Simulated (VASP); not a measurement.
# ZrO2 (Fm-3m) in VASP: notebook

The runs below take ZrO2 through single point, with PBE.

Program: VASP 6.6.1. These are calculated values, not measurements. Logs are shortened: lines on timing, memory, paths and dates and some standing lists are left out, and cuts for length are marked.

### Step 1. The cell of the first run

The structure is cubic, space group Fm-3m (No. 225). Conventional cell: a = 4.983 Å, b = 4.983 Å, c = 4.983 Å, α = 90.00°, β = 90.00°, γ = 90.00°. Within 2.9 Å of Zr (site symmetry m-3m) lie 8 O at 2.16 Å. Within 2.9 Å of O (site symmetry -43m) lie 4 Zr at 2.16 Å and 6 O at 2.49 Å.

### Step 2. Single point, PBE

The input, INCAR:

```
PREC     = Accurate       # precision mode
ENCUT    = 600            # plane-wave cutoff, eV
EDIFF    = 1E-6           # SCF threshold, eV
ISMEAR   = 0              # smearing method
SIGMA    = 0.01           # smearing width, eV
LREAL    = F              # projectors in reciprocal space
LASPH    = T              # aspherical terms in the spheres
NELM     = 120            # most SCF steps
ALGO     = Normal         # electronic algorithm
ISIF     = 2              # what is computed and relaxed
LWAVE    = F              # write WAVECAR
LCHARG   = F              # write CHGCAR
GGA      = PE             # functional
NBANDS   = 19             # bands
GGA_COMPAT= F
```

The input, KPOINTS:

```
regular mesh
0
Gamma
  8 8 8
```

The input, POSCAR:

```
ZrO2
1.0
    0.0000000000      2.4915898769      2.4915898769
    2.4915898769      0.0000000000      2.4915898769
    2.4915898769      2.4915898769      0.0000000000
Zr O
1 2
Direct
    0.0000000000      0.0000000000      0.0000000000
    0.2500000000      0.2500000000      0.2500000000
    0.7500000000      0.7500000000      0.7500000000
```

Potentials or basis: VASP PAW PBE potentials, release 64 (Zr_sv, O).

The run is started by

```sh
cat potpaw_PBE.64/Zr_sv/POTCAR potpaw_PBE.64/O/POTCAR > POTCAR
mpirun -np 1 vasp_std > vasp.out
```

OUTCAR:

```text
PREC = Accurate
   ENCUT = 600
   EDIFF = 1E-6
   ISMEAR = 0
   LREAL = F
   LASPH = T
   NELM = 120
   ISIF = 2
   GGA = PE

 ion  position               nearest neighbor table
   1  0.000  0.000  0.000-   3 2.16   3 2.16   3 2.16   2 2.16   3 2.16   2 2.16   2 2.16   2 2.16

   2  0.250  0.250  0.250-   1 2.16   1 2.16   1 2.16   1 2.16
   3  0.750  0.750  0.750-   1 2.16   1 2.16   1 2.16   1 2.16

  LATTYP: Found a face centered cubic cell.
 ALAT       =     4.9831797538

  Lattice vectors:

 A1 = (   0.0000000000,   2.4915898769,   2.4915898769)
 A2 = (   2.4915898769,   0.0000000000,   2.4915898769)
 A3 = (   2.4915898769,   2.4915898769,   0.0000000000)

Analysis of symmetry for initial positions (statically):
=====================================================================
 Subroutine PRICEL returns:
 Original cell was already a primitive cell.

 Routine SETGRP: Setting up the symmetry group for a
 face centered cubic supercell.

 Subroutine GETGRP returns: Found 48 space group operations
 (whereof 48 operations were pure point group operations)
 out of a pool of 48 trial point group operations.

The static configuration has the point symmetry O_h .

Analysis of symmetry for dynamics (positions and initial velocities):
=====================================================================
 Subroutine PRICEL returns:
 Original cell was already a primitive cell.

 Routine SETGRP: Setting up the symmetry group for a
 face centered cubic supercell.

 Subroutine GETGRP returns: Found 48 space group operations
 (whereof 48 operations were pure point group operations)
 out of a pool of 48 trial point group operations.

The dynamic configuration has the point symmetry O_h .

 Subroutine INISYM returns: Found 48 space group operations
 (whereof 48 operations are pure point group operations),
 and found     1 'primitive' translations

----------------------------------------------------------------------------------------

                                     Primitive cell

  volume of cell :      30.9357

  direct lattice vectors                    reciprocal lattice vectors
     0.000000000  2.491589877  2.491589877    -0.200675081  0.200675081  0.200675081
     2.491589877  0.000000000  2.491589877     0.200675081 -0.200675081  0.200675081
     2.491589877  2.491589877  0.000000000     0.200675081  0.200675081 -0.200675081

  length of vectors
     3.523640196  3.523640196  3.523640196     0.347579436  0.347579436  0.347579436

  position of ions in fractional coordinates (direct lattice)
     0.000000000  0.000000000  0.000000000
     0.250000000  0.250000000  0.250000000
     0.750000000  0.750000000  0.750000000

  ion indices of the primitive-cell ions
   primitive index   ion index
                 1           1
                 2           2
                 3           3

----------------------------------------------------------------------------------------

 KPOINTS: regular mesh

Automatic generation of k-mesh.
 Grid dimensions read from file:
 generate k-points for:    8    8    8

 Generating k-lattice:

  Cartesian coordinates                     Fractional coordinates (reciprocal lattice)
    -0.025084385  0.025084385  0.025084385     0.125000000  0.000000000  0.000000000
     0.025084385 -0.025084385  0.025084385     0.000000000  0.125000000  0.000000000
     0.025084385  0.025084385 -0.025084385     0.000000000  0.000000000  0.125000000

  Length of vectors
     0.043447429  0.043447429  0.043447429

  Shift w.r.t. Gamma in fractional coordinates (k-lattice)
     0.000000000  0.000000000  0.000000000

 Subroutine IBZKPT returns following result:
 ===========================================

 Found     29 irreducible k-points:

 Following reciprocal coordinates:
            Coordinates               Weight
  0.000000  0.000000  0.000000      1.000000
  0.125000  0.000000  0.000000      8.000000
  0.250000  0.000000  0.000000      8.000000
  0.375000  0.000000  0.000000      8.000000
  0.500000  0.000000  0.000000      4.000000
  0.125000  0.125000  0.000000      6.000000
[... 16 lines left out ...]
  0.500000  0.250000  0.125000     48.000000
 -0.375000  0.250000  0.125000     24.000000
 [... further k-points ...]
   k-points           NKPTS =     29   k-points in BZ     NKDIM =     29   number of bands    NBANDS=     19
   number of dos      NEDOS =    301   number of ions     NIONS =      3
   total plane-waves  NPLWV =  21952
   dimension x,y,z NGX =    28 NGY =   28 NGZ =   28
   dimension x,y,z NGXF=    56 NGYF=   56 NGZF=   56
   ions per type =               1   2
   NGX,Y,Z   is equivalent  to a cutoff of  13.21, 13.21, 13.21 a.u.
   NGXF,Y,Z  is equivalent  to a cutoff of  26.42, 26.42, 26.42 a.u.
 SYSTEM =  unknown system
   PREC   = accura    normal or accurate (medium, high low for compatibility)
   ISTART =      0    job   : 0-new  1-cont  2-samecut
   ICHARG =      2    charge: 1-file 2-atom 10-const
   ISPIN  =      1    spin polarized calculation?
   LNONCOLLINEAR =      F non collinear calculations
   LSORBIT =      F    spin-orbit coupling
   LASPH  =      T    aspherical Exc in radial PAW
   ENCUT  =  600.0 eV  44.10 Ry    6.64 a.u.   7.04  7.04  7.04*2*pi/ulx,y,z
   NELM   =    120;   NELMIN=  2; NELMDL= -5     # of ELM steps
   EDIFF  = 0.1E-05   stopping-criterion for ELM
   LREAL  =      F    real-space projection
   EDIFFG = 0.1E-04   stopping-criterion for IOM
   NSW    =      0    number of steps for IOM
   IBRION =     -1    ionic relax: 0-MD 1-quasi-New 2-CG
   NFREE  =      0    steps in history (QN), initial steepest desc. (CG)
   ISIF   =      2    stress and relaxation
   ISYM   =      2    0-nonsym 1-usesym 2-fastsym
   POTIM  = 0.5000    time-step for ionic-motion
   TEBEG  =    0.0;   TEEND  =   0.0 temperature during run
   PSTRESS=    0.0 pullay stress
   NELECT =      24.0000    total number of electrons
   NUPDOWN=      -1.0000    fix difference up-down
   EMIN   =  10.00;   EMAX   =-10.00  energy-range for DOS
   EFERMI =   0.00;   METHOD = LEGACY
   ISMEAR =     0;   SIGMA  =   0.01  broadening in eV -4-tet -1-fermi 0-gaus
   EFERMI_NEDOS =   21; number of points for ismear=-14 and -15
   IALGO  =     38    algorithm
   IMIX   =      4    mixing-type and parameters
     AMIX     =   0.40;   BMIX     =  1.00
     AMIX_MAG =   1.60;   BMIX_MAG =  1.00
  volume/ion in A,a.u.               =      10.31        69.59
  Fermi-wavevector in a.u.,A,eV,Ry     =   1.504268  2.842655 30.787585  2.262824
  Thomas-Fermi vector in A             =   2.615270
   LORBIT       =      0    0 simple, 1 ext, 2 COOP (PROOUT), +10 PAW based schemes
   GGA     = PE    functional components
   LHFCALC =     F    Hartree Fock is set to
   AEXX    =    0.0000 exact exchange contribution
   IVDW    =     0    specifies the selected vdW correction
   LEPSILON=     F    determine dielectric tensor
   LRPA    =     F    only Hartree local field effects (RPA)
 non-spin polarized calculation
 Gauss-broadening in eV      SIGMA  =   0.01
  energy-cutoff  :      600.00
  volume of cell :       30.94
 maximum number of plane-waves:      1056
   NGX = 15   NGY = 15   NGZ = 15

 number of electron      24.0000004 magnetization

 Free energy of the ion-electron system (eV)
  ---------------------------------------------------
  ext. energy  EPLUGINS =         0.00000000
  ---------------------------------------------------
  free energy    TOTEN  =       -28.40106125 eV

  energy without entropy =      -28.40106125  energy(sigma->0) =      -28.40106125

 E-fermi :   8.1315     XC(G=0): -12.1289

 val. band max:        7.9596887616   @ k =   0.5000   0.5000   0.0000
 cond. band min:      11.4860834752   @ k =   0.0000   0.0000   0.0000
 fundamental gap:      3.5263947135
 Fermi energy:         8.1314744032

 k-point     1 :       0.0000    0.0000    0.0000
  band No.  band energies     occupation
      1     -39.8307      2.00000
      2     -17.6567      2.00000
      3     -17.6567      2.00000
      4     -17.6567      2.00000
      5     -10.5425      2.00000
      6      -7.7512      2.00000
[... 11 lines left out ...]
     18      18.1208      0.00000
     19      22.8758      0.00000

 k-point     2 :       0.1250    0.0000    0.0000
  band No.  band energies     occupation
      1     -39.8211      2.00000
      2     -17.8096      2.00000
      3     -17.6703      2.00000
      4     -17.6703      2.00000
      5     -10.2806      2.00000
      6      -7.9319      2.00000
[... 11 lines left out ...]
     18      17.8609      0.00000
     19      22.6142      0.00000

 k-point     3 :       0.2500    0.0000    0.0000
  band No.  band energies     occupation
      1     -39.7979      2.00000
      2     -18.1462      2.00000
      3     -17.7028      2.00000
      4     -17.7028      2.00000
      5      -9.7478      2.00000
      6      -8.2234      2.00000
[... 11 lines left out ...]
     18      17.6634      0.00000
     19      22.0218      0.00000

 k-point     4 :       0.3750    0.0000    0.0000
  band No.  band energies     occupation
      1     -39.7746      2.00000
      2     -18.4472      2.00000
      3     -17.7349      2.00000
      4     -17.7349      2.00000
      5      -9.5215      2.00000
      6      -8.1460      2.00000
[... 407 lines left out ...]
     18      18.2903      0.00000
     19      22.9416      0.00000

 k-point    23 :       0.5000    0.2500    0.1250
  band No.  band energies     occupation
      1     -39.7619      2.00000
      2     -18.3908      2.00000
      3     -17.9749      2.00000
      4     -17.7826      2.00000
      5      -9.0012      2.00000
      6      -8.4563      2.00000
[... 11 lines left out ...]
     18      18.9921      0.00000
     19      23.2134      0.00000

 k-point    24 :      -0.3750    0.2500    0.1250
  band No.  band energies     occupation
      1     -39.7541      2.00000
      2     -18.4427      2.00000
      3     -18.0270      2.00000
      4     -17.8007      2.00000
      5      -9.0461      2.00000
      6      -8.2745      2.00000
[... 11 lines left out ...]
     18      19.0018      0.00000
     19      23.5516      0.00000

 [... further k-points ...]

------------------------ aborting loop because EDIFF is reached ----------------------------------------

  FORCE on cell =-STRESS in cart. coord.  units (eV):
  Direction    XX          YY          ZZ          XY          YZ          ZX
  --------------------------------------------------------------------------------------
  -------------------------------------------------------------------------------------
  Total        4.2742106      4.2742106      4.2742106      0.0000000      0.0000000      0.0000000
  in kB      221.3639168    221.3639168    221.3639168      0.0000000      0.0000000      0.0000000
  external PRESSURE =     221.3639168 kB  Pullay stress =       0.0000000 kB

 VOLUME and BASIS-vectors are now :
 -----------------------------------------------------------------------------
  energy-cutoff  :      600.00
  volume of cell :       30.94
      direct lattice vectors                 reciprocal lattice vectors
     0.000000000  2.491589877  2.491589877    -0.200675081  0.200675081  0.200675081
     2.491589877  0.000000000  2.491589877     0.200675081 -0.200675081  0.200675081
     2.491589877  2.491589877  0.000000000     0.200675081  0.200675081 -0.200675081

 POSITION                                       TOTAL-FORCE (eV/Angst)
 -----------------------------------------------------------------------------------
      0.00000      0.00000      0.00000         0.000000      0.000000     -0.000000
      1.24579      1.24579      1.24579        -0.000000     -0.000000     -0.000000
      3.73738      3.73738      3.73738         0.000000      0.000000      0.000000
 -----------------------------------------------------------------------------------
    total drift:                                0.000000      0.000000      0.000000

  FREE ENERGIE OF THE ION-ELECTRON SYSTEM (eV)
  ---------------------------------------------------
  free  energy   TOTEN  =       -28.4010612530 eV

  energy  without entropy=      -28.4010612530  energy(sigma->0) =      -28.40106125
```

Wall time 25 s (1 thread of Intel Xeon 8259CL, shared host); peak memory 0.17 GiB.

What came out:

```yaml
Free_energy: -28.4011 eV
Pressure: 22.1 GPa
Band_gap_on_the_k_mesh: 3.53 eV (least direct gap 4.03 eV)
```

Levels at points of the mesh, in eV from the valence-band top:
```tsv
k point	band 8	band 9	band 10	band 11	band 12	band 13	band 14	band 15	band 16	band 17
(0.00, 0.00, 0.00)	-5.61	-5.61	-0.55	-0.55	-0.55	3.53	3.53	7.06	10.16	10.16
(0.50, 0.00, 0.00)	-4.53	-2.65	-2.53	-1.69	-1.69	4.25	4.25	6.69	9.15	9.15
(0.50, 0.50, 0.00)	-3.24	-3.24	-1.60	-1.60	0.00	4.03	5.09	6.42	7.85	7.85
```

Caveat: the cell stands under pressure.

[end of part 1 of 3]
